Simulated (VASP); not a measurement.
# W (Pm-3n) in VASP: single point with PBEsol

Aim: the single point of W with PBEsol.

All numbers are computed with VASP 6.6.1; they aren't measurements. Logs are shortened: lines on timing, memory, paths and dates and some standing lists are left out, and cuts for length are marked.

## Step 1: The cell of the first run

The structure is cubic, space group Pm-3n (No. 223). Conventional cell: a = 5.083 Å, b = 5.083 Å, c = 5.083 Å, α = 90.00°, β = 90.00°, γ = 90.00°. W (site symmetry m-3) has 12 W at 2.84 Å within 3.7 Å. Within 3.4 Å of W (site symmetry -4m2) lie 14 W at 2.54 to 3.11 Å.

## Step 2: Single point, PBEsol

INCAR

```
PREC = Accurate
ENCUT = 500
EDIFF = 1E-6
ISMEAR = -1
SIGMA = 0.1
LREAL = F
LASPH = T
NELM = 120
ALGO = Normal
ISIF = 2
LWAVE = F
LCHARG = T
GGA = PS
LELF = T
LVHAR = T
NBANDS = 66
GGA_COMPAT = F
```

KPOINTS

```
Automatic mesh
0
Gamma
  4 4 4
```

POSCAR

```
W
1.0
    5.0830000000      0.0000000000      0.0000000000
    0.0000000000      5.0830000000      0.0000000000
    0.0000000000      0.0000000000      5.0830000000
W
8
Direct
    0.0000000000      0.0000000000      0.0000000000
    0.5000000000      0.5000000000      0.5000000000
    0.0000000000      0.5000000000      0.2500000000
    0.0000000000      0.5000000000      0.7500000000
    0.2500000000      0.0000000000      0.5000000000
    0.7500000000      0.0000000000      0.5000000000
    0.5000000000      0.7500000000      0.0000000000
    0.5000000000      0.2500000000      0.0000000000
```

Potentials or basis: VASP PAW PBE potentials, release 64 (W_sv).

The run is started by

```
cat potpaw_PBE.64/W_sv/POTCAR > POTCAR
mpirun -np 1 vasp_std > vasp.out
```

OUTCAR:

```text
PREC = Accurate
   ENCUT = 500
   EDIFF = 1E-6
   ISMEAR = -1
   LREAL = F
   LASPH = T
   NELM = 120
   ISIF = 2
   GGA = PS

 ion  position               nearest neighbor table
   1  0.000  0.000  0.000-   3 2.84   4 2.84   5 2.84   6 2.84   7 2.84   8 2.84   5 2.84   6 2.84
                             3 2.84   4 2.84   7 2.84   8 2.84
   2  0.500  0.500  0.500-   3 2.84   4 2.84   5 2.84   6 2.84   7 2.84   8 2.84   7 2.84   8 2.84
                             5 2.84   6 2.84   3 2.84   4 2.84
   3  0.000  0.500  0.250-   4 2.54   4 2.54   1 2.84   2 2.84   1 2.84   2 2.84   8 3.11   5 3.11
                             6 3.11   5 3.11   6 3.11   7 3.11   7 3.11   8 3.11
   4  0.000  0.500  0.750-   3 2.54   3 2.54   1 2.84   2 2.84   1 2.84   2 2.84   8 3.11   5 3.11
                             6 3.11   5 3.11   6 3.11   7 3.11   7 3.11   8 3.11
   5  0.250  0.000  0.500-   6 2.54   6 2.54   1 2.84   1 2.84   2 2.84   2 2.84   8 3.11   4 3.11
                             7 3.11   8 3.11   3 3.11   3 3.11   4 3.11   7 3.11
   6  0.750  0.000  0.500-   5 2.54   5 2.54   1 2.84   1 2.84   2 2.84   2 2.84   8 3.11   4 3.11
                             7 3.11   8 3.11   3 3.11   3 3.11   4 3.11   7 3.11
   7  0.500  0.750  0.000-   8 2.54   8 2.54   1 2.84   2 2.84   2 2.84   1 2.84   3 3.11   4 3.11
                             5 3.11   6 3.11   5 3.11   6 3.11   3 3.11   4 3.11
   8  0.500  0.250  0.000-   7 2.54   7 2.54   1 2.84   2 2.84   2 2.84   1 2.84   3 3.11   4 3.11
                             5 3.11   6 3.11   5 3.11   6 3.11   3 3.11   4 3.11

  LATTYP: Found a simple cubic cell.
 ALAT       =     5.0830000000

  Lattice vectors:

 A1 = (   5.0830000000,   0.0000000000,   0.0000000000)
 A2 = (   0.0000000000,   5.0830000000,   0.0000000000)
 A3 = (   0.0000000000,   0.0000000000,   5.0830000000)

Analysis of symmetry for initial positions (statically):
=====================================================================
 Subroutine PRICEL returns:
 Original cell was already a primitive cell.

 Routine SETGRP: Setting up the symmetry group for a
 simple cubic supercell.

 Subroutine GETGRP returns: Found 48 space group operations
 (whereof 24 operations were pure point group operations)
 out of a pool of 48 trial point group operations.

The static configuration has the point symmetry T_h .
 The point group associated with its full space group is O_h .

Analysis of symmetry for dynamics (positions and initial velocities):
=====================================================================
 Subroutine PRICEL returns:
 Original cell was already a primitive cell.

 Routine SETGRP: Setting up the symmetry group for a
 simple cubic supercell.

 Subroutine GETGRP returns: Found 48 space group operations
 (whereof 24 operations were pure point group operations)
 out of a pool of 48 trial point group operations.

The dynamic configuration has the point symmetry T_h .
 The point group associated with its full space group is O_h .

 Subroutine INISYM returns: Found 48 space group operations
 (whereof 24 operations are pure point group operations),
 and found     1 'primitive' translations

----------------------------------------------------------------------------------------

                                     Primitive cell

  volume of cell :     131.3289

  direct lattice vectors                    reciprocal lattice vectors
     5.083000000  0.000000000  0.000000000     0.196734212  0.000000000  0.000000000
     0.000000000  5.083000000  0.000000000     0.000000000  0.196734212  0.000000000
     0.000000000  0.000000000  5.083000000     0.000000000  0.000000000  0.196734212

  length of vectors
     5.083000000  5.083000000  5.083000000     0.196734212  0.196734212  0.196734212

  position of ions in fractional coordinates (direct lattice)
     0.000000000  0.000000000  0.000000000
     0.500000000  0.500000000  0.500000000
     0.000000000  0.500000000  0.250000000
     0.000000000  0.500000000  0.750000000
     0.250000000  0.000000000  0.500000000
     0.750000000  0.000000000  0.500000000
     0.500000000  0.750000000  0.000000000
     0.500000000  0.250000000  0.000000000

  ion indices of the primitive-cell ions
   primitive index   ion index
                 1           1
                 2           2
                 3           3
                 4           4
                 5           5
                 6           6
                 7           7
                 8           8

----------------------------------------------------------------------------------------

 KPOINTS: Automatic mesh

Automatic generation of k-mesh.
 Grid dimensions read from file:
 generate k-points for:    4    4    4

 Generating k-lattice:

  Cartesian coordinates                     Fractional coordinates (reciprocal lattice)
     0.049183553  0.000000000  0.000000000     0.250000000  0.000000000  0.000000000
     0.000000000  0.049183553  0.000000000     0.000000000  0.250000000  0.000000000
     0.000000000  0.000000000  0.049183553     0.000000000  0.000000000  0.250000000

  Length of vectors
     0.049183553  0.049183553  0.049183553

  Shift w.r.t. Gamma in fractional coordinates (k-lattice)
     0.000000000  0.000000000  0.000000000

 Subroutine IBZKPT returns following result:
 ===========================================

 Found     10 irreducible k-points:

 Following reciprocal coordinates:
            Coordinates               Weight
  0.000000  0.000000  0.000000      1.000000
  0.250000  0.000000  0.000000      6.000000
  0.500000  0.000000  0.000000      3.000000
  0.250000  0.250000  0.000000     12.000000
  0.500000  0.250000  0.000000     12.000000
  0.500000  0.500000  0.000000      3.000000
  0.250000  0.250000  0.250000      8.000000
  0.500000  0.250000  0.250000     12.000000
  0.500000  0.500000  0.250000      6.000000
  0.500000  0.500000  0.500000      1.000000
   k-points           NKPTS =     10   k-points in BZ     NKDIM =     10   number of bands    NBANDS=     66
   number of dos      NEDOS =    301   number of ions     NIONS =      8
   total plane-waves  NPLWV =  64000
   dimension x,y,z NGX =    40 NGY =   40 NGZ =   40
   dimension x,y,z NGXF=    80 NGYF=   80 NGZF=   80
   ions per type =               8
   NGX,Y,Z   is equivalent  to a cutoff of  13.08, 13.08, 13.08 a.u.
   NGXF,Y,Z  is equivalent  to a cutoff of  26.17, 26.17, 26.17 a.u.
 SYSTEM =  unknown system
   PREC   = accura    normal or accurate (medium, high low for compatibility)
   ISTART =      0    job   : 0-new  1-cont  2-samecut
   ICHARG =      2    charge: 1-file 2-atom 10-const
   ISPIN  =      1    spin polarized calculation?
   LNONCOLLINEAR =      F non collinear calculations
   LSORBIT =      F    spin-orbit coupling
   LASPH  =      T    aspherical Exc in radial PAW
   ENCUT  =  500.0 eV  36.75 Ry    6.06 a.u.   9.27  9.27  9.27*2*pi/ulx,y,z
   NELM   =    120;   NELMIN=  2; NELMDL= -5     # of ELM steps
   EDIFF  = 0.1E-05   stopping-criterion for ELM
   LREAL  =      F    real-space projection
   EDIFFG = 0.1E-04   stopping-criterion for IOM
   NSW    =      0    number of steps for IOM
   IBRION =     -1    ionic relax: 0-MD 1-quasi-New 2-CG
   NFREE  =      0    steps in history (QN), initial steepest desc. (CG)
   ISIF   =      2    stress and relaxation
   ISYM   =      2    0-nonsym 1-usesym 2-fastsym
   POTIM  = 0.5000    time-step for ionic-motion
   TEBEG  =    0.0;   TEEND  =   0.0 temperature during run
   PSTRESS=    0.0 pullay stress
   NELECT =     112.0000    total number of electrons
   NUPDOWN=      -1.0000    fix difference up-down
   EMIN   =  10.00;   EMAX   =-10.00  energy-range for DOS
   EFERMI =   0.00;   METHOD = LEGACY
   ISMEAR =    -1;   SIGMA  =   0.10  broadening in eV -4-tet -1-fermi 0-gaus
   EFERMI_NEDOS =   21; number of points for ismear=-14 and -15
   IALGO  =     38    algorithm
   IMIX   =      4    mixing-type and parameters
     AMIX     =   0.40;   BMIX     =  1.00
     AMIX_MAG =   1.60;   BMIX_MAG =  1.00
  volume/ion in A,a.u.               =      16.42       110.78
  Fermi-wavevector in a.u.,A,eV,Ry     =   1.552485  2.933771 32.792891  2.410209
  Thomas-Fermi vector in A             =   2.656853
   LORBIT       =      0    0 simple, 1 ext, 2 COOP (PROOUT), +10 PAW based schemes
   GGA     = PS    functional components
   LHFCALC =     F    Hartree Fock is set to
   AEXX    =    0.0000 exact exchange contribution
   IVDW    =     0    specifies the selected vdW correction
   LEPSILON=     F    determine dielectric tensor
   LRPA    =     F    only Hartree local field effects (RPA)
 non-spin polarized calculation
  energy-cutoff  :      500.00
  volume of cell :      131.33
 maximum number of plane-waves:      3362
 NGX is ok and might be reduce to    40

 number of electron     111.9999989 magnetization

 Free energy of the ion-electron system (eV)
  ---------------------------------------------------
  ext. energy  EPLUGINS =         0.00000000
  ---------------------------------------------------
  free energy    TOTEN  =      -109.64759723 eV

  energy without entropy =     -109.56097171  energy(sigma->0) =     -109.60428447

 E-fermi :  10.6250     XC(G=0): -13.5501

 val. band max:       10.2470903554   @ k =   0.5000   0.2500   0.0000
 cond. band min:      10.6556287400   @ k =   0.2500   0.0000   0.0000
 fundamental gap:      0.4085383846
 Fermi energy:        10.6250016450

 k-point     1 :       0.0000    0.0000    0.0000
  band No.  band energies     occupation
      1     -63.4881      2.00000
      2     -63.4462      2.00000
      3     -63.4462      2.00000
      4     -63.3123      2.00000
      5     -63.3123      2.00000
      6     -63.3123      2.00000
[... 58 lines left out ...]
     65      12.3560      0.00000
     66      13.4427      0.00000

 k-point     2 :       0.2500    0.0000    0.0000
  band No.  band energies     occupation
      1     -63.4775      2.00000
      2     -63.4499      2.00000
      3     -63.4306      2.00000
      4     -63.3341      2.00000
      5     -63.3123      2.00000
      6     -63.3123      2.00000
[... 610 lines left out ...]
     65      13.5082      0.00000
     66      13.5082      0.00000

------------------------ aborting loop because EDIFF is reached ----------------------------------------

  FORCE on cell =-STRESS in cart. coord.  units (eV):
  Direction    XX          YY          ZZ          XY          YZ          ZX
  --------------------------------------------------------------------------------------
  -------------------------------------------------------------------------------------
  Total       -7.0267682     -7.0267682     -7.0267682      0.0000000     -0.0000000     -0.0000000
  in kB      -85.7246815    -85.7246815    -85.7246815      0.0000000     -0.0000000     -0.0000000
  external PRESSURE =     -85.7246815 kB  Pullay stress =       0.0000000 kB

 VOLUME and BASIS-vectors are now :
 -----------------------------------------------------------------------------
  energy-cutoff  :      500.00
  volume of cell :      131.33
      direct lattice vectors                 reciprocal lattice vectors
     5.083000000  0.000000000  0.000000000     0.196734212  0.000000000  0.000000000
     0.000000000  5.083000000  0.000000000     0.000000000  0.196734212  0.000000000
     0.000000000  0.000000000  5.083000000     0.000000000  0.000000000  0.196734212

 POSITION                                       TOTAL-FORCE (eV/Angst)
 -----------------------------------------------------------------------------------
      0.00000      0.00000      0.00000         0.000000      0.000000     -0.000000
      2.54150      2.54150      2.54150         0.000000      0.000000     -0.000000
      0.00000      2.54150      1.27075        -0.000000      0.000000     -0.000000
      0.00000      2.54150      3.81225        -0.000000     -0.000000     -0.000000
      1.27075      0.00000      2.54150         0.000000     -0.000000     -0.000000
      3.81225      0.00000      2.54150        -0.000000      0.000000      0.000000
      2.54150      3.81225      0.00000        -0.000000     -0.000000     -0.000000
      2.54150      1.27075      0.00000         0.000000      0.000000      0.000000
 -----------------------------------------------------------------------------------
    total drift:                               -0.000000     -0.000000      0.000000

  FREE ENERGIE OF THE ION-ELECTRON SYSTEM (eV)
  ---------------------------------------------------
  free  energy   TOTEN  =      -109.6475972332 eV

  energy  without entropy=     -109.5609717150  energy(sigma->0) =     -109.60428447
```

Run time: 2 min. Hardware: 1 thread of Intel Xeon 8481C, shared host; peak memory 0.25 GiB.

What came out:

* Free energy: -109.6476 eV
* Pressure: -8.6 GPa
* Band gap on the k mesh: zero (bands 56 and 57 overlap by 0.80 eV)

Levels at points of the mesh, in eV from the Fermi level:
| k point | band 52 | band 53 | band 54 | band 55 | band 56 | band 57 | band 58 | band 59 | band 60 | band 61 |
| --- | --- | --- | --- | --- | --- | --- | --- | --- | --- | --- |
| (0.00, 0.00, 0.00) | -2.13 | -1.52 | -1.52 | -0.51 | -0.51 | -0.51 | 1.52 | 1.52 | 1.52 | 1.56 |
| (0.50, 0.00, 0.00) | -1.24 | -1.18 | -1.18 | -1.00 | -1.00 | 0.48 | 0.48 | 0.69 | 0.69 | 1.08 |
| (0.50, 0.50, 0.00) | -1.73 | -1.28 | -0.97 | -0.97 | 0.19 | 0.19 | 0.21 | 0.46 | 0.89 | 0.94 |
| (0.50, 0.50, 0.50) | -1.47 | -1.47 | -1.47 | -1.47 | -1.47 | 1.24 | 1.24 | 1.24 | 1.24 | 1.24 |

Caveat: the cell stands under tension; the PAW data sets were made with another functional, which shifts forces and pressure a little; spin-orbit coupling is left out, which moves the levels of the heavy elements.

The gap in the log of VASP goes by the Fermi energy; the results here count the filled bands.